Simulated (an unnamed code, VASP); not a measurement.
B: VASP beside the unnamed code

File POSCAR:

```
B
1.0
    2.1005919712      0.0000000000      0.0000000000
   -1.0502959856      1.8191660100      0.0000000000
    0.0000000000      0.0000000000      3.4302666889
B
2
Direct
    0.3333333333      0.6666666667      0.2500000000
    0.6666666667      0.3333333333      0.7500000000
```

Contents of INCAR.step1:

```
PREC = Accurate
ENCUT = 1350
ISMEAR = -1
SIGMA = 0.1
LREAL = False
LASPH = True
NELM = 120
GGA = PE
ALGO = Normal
EDIFF = 1E-5
LWAVE = True
LCHARG = False
GGA_COMPAT = False
IBRION = 2
ISIF = 3
EDIFFG = -0.005
NELMIN = 4
NSW = 100
```

INCAR.step2

```
PREC = Accurate
ENCUT = 1350
EDIFF = 1E-7
ISMEAR = -1
SIGMA = 0.1
LREAL = False
LASPH = True
NELM = 120
ALGO = Normal
ISIF = 3
LWAVE = False
LCHARG = False
METAGGA = R2SCAN
LMIXTAU = True
IBRION = 2
NSW = 80
EDIFFG = -0.01
ISTART = 1
GGA_COMPAT = False
NELMIN = 4
```

KPOINTS

```
Automatic mesh
0
Gamma
  17 17 9
```

Input for the unnamed code:

```yaml
crystal:
  lattice:
    - [2.1005919712, 0.0, 0.0]
    - [-1.0502959856, 1.81916601, 0.0]
    - [0.0, 0.0, 3.4302666889]
  atoms:
    - { symbol: B, position: [0.3333333333, 0.6666666667, 0.25] }
    - { symbol: B, position: [0.6666666667, 0.3333333333, 0.75] }
hamiltonian:
  xc: r2scan
  pseudopotentials:
    kind: paw
    paw:
      B: "pseudopotentials/B.paw"
basis:
  ecutwfc: 500
  fft_grid_basis: typed
kpoints:
  mp_grid: { grid: [17, 17, 9], shift: [0, 0, 0] }
magnetization:
  spin_polarized: false
scf:
  occupations: { method: fermi_dirac, width: 0.1 }
relax:
  max_steps: 60
  f_tol: 0.01
  cell: {}
```

Alike in both runs: task relaxation of cell and atoms; functional r2SCAN; k mesh 17 × 17 × 9; occupations fermi-dirac, width 0.1 eV; no spin polarisation.

|  | VASP | unnamed code |
| --- | --- | --- |
| version | VASP 6.6.1 | unnamed code |
| potentials or method | VASP PAW PBE potentials, release 64 (B_h) | plane waves (500 eV) with PAW, scalar-relativistic |
| plane-wave cutoff (eV) | 1350 | 500 |
| valence electrons in the cell | 6 | 6 |

The unnamed code gave:

* relaxed volume (Å³/atom): 9.81
* relaxed length of the cell vector where the two differ most in proportion (Å): 7.766

Question: Estimate VASP's values.

Answer: Relaxed volume (Å³/atom): 8.19; relaxed length of the cell vector where the two differ most in proportion (Å): 6.488.

VASP's potentials were made for PBE, not for r2SCAN. One of these differences is far larger than is usual between the two programs; its cause wasn't traced.

Noted on VASP's run: the volume moved by over 15 %.

Time and hardware:

|  | VASP | unnamed code |
| --- | --- | --- |
| wall time | not given | 112 s |
| run on | 1 core | 1 thread |
| processor | Intel Xeon 6975P-C (Granite Rapids) | Intel Xeon Platinum 8259CL (Skylake/Cascade Lake) |
| launch command | `mpirun -np 1 vasp_std > vasp.out` | `dft run input.yaml --threads 1 --pin off --max-ram 3584MiB --backend cpu --events-out ev --progress --plain --runs-dir out` |

Each run was timed once on a host shared with other jobs, which can slow it. The unnamed code's time covers its whole relaxation, of 36 steps. The unnamed code was a development build. These times show the scale of the cost.
